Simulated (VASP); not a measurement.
Wanted: the native input for a VASP 6.6.1 run.

- Task: relaxation of the atoms
- Functional: PBEsol
- Potentials or basis: VASP PAW PBE potentials, release 64 (Fe, Si)
- Cutoff: 520 eV
- k mesh: 16 × 16 × 8
- Occupations: gaussian, width 0.1 eV
- Spin: no spin polarisation
- Dipole correction: no
- Further INCAR settings: ALGO = Normal; EDIFF = 1e-07; IBRION = 2; EDIFFG = -0.008; NSW = 60

The structure of FeSi2 lies in POSCAR:

```
FeSi2
1.0
    2.7298072044      0.0000000000      0.0000000000
    0.0000000000      2.7298072044      0.0000000000
    0.0000000000      0.0000000000      5.2084896194
Fe Si
1 2
Direct
    0.0000000000      0.0000000000      0.0000000000
    0.5000000000      0.5000000000      0.2711004571
    0.5000000000      0.5000000000      0.7288995429
```

This cell differs from its parent crystal: equal strain along all axes, cell held: +2.0 %.

One way to write it, as run:

INCAR

```
SYSTEM = FeSi2
  PREC = Accurate
  ENCUT = 520
  EDIFF = 1E-7
  ISMEAR = 0
  SIGMA = 0.1
  LREAL = .False.
  LASPH = .True.
  NELM = 80
  ALGO = Normal
  ISIF = 2
  LWAVE = .False.
  LCHARG = .False.
  GGA = PS
  IBRION = 2
  NSW = 60
  EDIFFG = -0.008
```

KPOINTS

```
Automatic mesh
0
Gamma
  16 16 8
  0 0 0
```

Potentials or basis: VASP PAW PBE potentials, release 64 (Fe, Si).

Run with:

```bash
$ cat potpaw_PBE.64/Fe/POTCAR potpaw_PBE.64/Si/POTCAR > POTCAR
$ mpirun -np 1 vasp_std > vasp.out
```

It gave:

- Energy gained by relaxing: 0.2 meV/atom
- Ionic steps: 3
- Pressure after relaxing: -10.0 GPa
- Band gap on the k mesh: zero (bands 8 and 9 overlap by 0.31 eV)

Caveat: the cell differs from its parent crystal (equal strain along all axes, cell held: +2.0 %); the PAW data sets were made with another functional, which shifts forces and pressure a little; the run has no spin polarisation.

It took 84 s on 1 thread of Intel(R) Xeon(R) Platinum 8488C (Sapphire Rapids), with other jobs on the host, peak memory 0.24 GiB.
